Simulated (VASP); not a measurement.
Wanted: the native input for a VASP 6.6.1 run.

```yaml
Task: single point
Functional: PBE
Potentials_or_basis: VASP PAW PBE potentials, release 64 (Hf_pv, Si)
Cutoff: 520 eV
k_mesh: 4 × 4 × 4
Occupations: gaussian, width 0.1 eV
Spin: no spin polarisation
Dipole_correction: no
Further_INCAR_settings: ALGO = Fast; EDIFF = 1e-06; NBANDS = 27
```

The structure of Hf3Si2 lies in POSCAR:

```
Hf3Si2
1.0
    4.7197418600      0.0000000000      0.0000000000
    0.0000000000      4.7197418600      0.0000000000
    0.0000000000      0.0000000000      4.7197418600
Hf Si
3 2
Direct
    0.0000000000      0.5000000000      0.5000000000
    0.5000000000      0.0000000000      0.5000000000
    0.5000000000      0.5000000000      0.0000000000
    0.5000000000      0.5000000000      0.5000000000
    0.0000000000      0.0000000000      0.0000000000
```

The input as run:

INCAR

```
  PREC = Accurate
  ENCUT = 520
  EDIFF = 1E-6
  ISMEAR = 0
  SIGMA = 0.1
  LREAL = False
  LASPH = True
  NELM = 100
  ALGO = Fast
  ISIF = 2
  LWAVE = False
  LCHARG = True
  GGA = PE
  LELF = True
  LVHAR = True
  NBANDS = 27
```

KPOINTS

```
Automatic mesh
0
Gamma
  4 4 4
```

Potentials or basis: VASP PAW PBE potentials, release 64 (Hf_pv, Si).

Run with:

```console
$ cat potpaw_PBE.64/Hf_pv/POTCAR potpaw_PBE.64/Si/POTCAR > POTCAR
$ mpirun -np 1 vasp_std > vasp.out
```

It gave:

* Pressure: 6.3 GPa
* Band gap on the k mesh: zero (band 19 reaches 5.79 eV, above the bottom of band 20 at 5.11 eV)

Caveat: spin-orbit coupling is left out, which moves the levels of the heavy elements.

It took 35 s on 1 thread of Intel Xeon 6975P-C (shared host), peak memory 0.21 GiB.
